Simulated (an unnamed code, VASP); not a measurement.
K: VASP beside the unnamed code

```
K
1.0
     4.22885    0.00000    0.00000
     0.00000    4.22885    0.00000
     0.00000    0.00000    4.22885
K
1
Direct
  0.00000 0.00000 0.00000
```

Alike in both runs: functional PBEsol; k mesh 14 × 14 × 14; occupations gaussian, width 0.1 eV; no spin polarisation.

The unnamed code relaxed the structure, and its values are those at the end. VASP's run is a single point on that final structure, the one shown.

|  | VASP | unnamed code |
| --- | --- | --- |
| version | VASP 6.6.1 | unnamed code |
| potentials or method | VASP PAW PBE potentials, release 64 (K_sv) | scalar-relativistic, plane waves, PAW |
| plane-wave cutoff (eV) | 520 | 420 |
| valence electrons in the cell | 9 | 9 |

|  | VASP | unnamed code | unnamed code less VASP |
| --- | --- | --- | --- |
| gap on the k mesh at the Fermi level (eV) | none | none | - |
| pressure (GPa) | 0.0 | 0.0 | +0.01 |

VASP's potentials were made for PBE, not for PBEsol. A gap of «none» marks a metal or a gap that the smearing closes.
